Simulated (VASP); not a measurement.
CaF2, 3 atoms in the cell. Symmetry: Fm-3m, No. 225, cubic system. The conventional cell has a = 5.439 Å, b = 5.439 Å, c = 5.439 Å, α = 90.00°, β = 90.00°, γ = 90.00°. Ca (site symmetry m-3m) has 8 F at 2.36 Å within 3.1 Å. Within 3.1 Å of F (site symmetry -43m) lie 4 Ca at 2.36 Å and 6 F at 2.72 Å. 

| Quantity | Value |
| --- | --- |
| Program | VASP 6.6.1 |
| Task | G0W0 quasiparticle levels |
| Functional | r2SCAN |
| Potentials or basis | VASP PAW PBE potentials, release 64 (Ca_sv_GW, F_GW) |
| Cutoff | 500 eV |
| k mesh | 4 × 4 × 4 |
| Occupations | gaussian, width 0.01 eV |
| Spin | no spin polarisation |
| Dipole correction | no |
| GW scheme | G0W0 |
| GW iterations | 1 |
| Cutoff of the response function | 60 |
| Frequency points | 48 |
| Empty bands | 105 |
| Further INCAR settings | ALGO = EVGW0; EDIFF = 1e-08; NBANDS = 117 |

Potentials or basis: VASP PAW PBE potentials, release 64 (Ca_sv_GW, F_GW).

Launch:

```bash
$ cat potpaw_PBE.64/Ca_sv_GW/POTCAR potpaw_PBE.64/F_GW/POTCAR > POTCAR
$ cp INCAR.step1 INCAR
$ mpirun -np 1 vasp_std > vasp.out
$ cp INCAR.step2 INCAR
$ mpirun -np 1 vasp_std > vasp.out
$ cp INCAR.step3 INCAR
$ mpirun -np 1 vasp_std > vasp.out
```

Hardware: 1 thread of Intel Xeon 8259CL, on a shared host.

**Question.** How long does it take, and how much memory?

**Answer.** Run time: 6 min on 1 thread of Intel Xeon 8259CL, on a shared host, peak memory 0.38 GiB. Counts: k points 8.
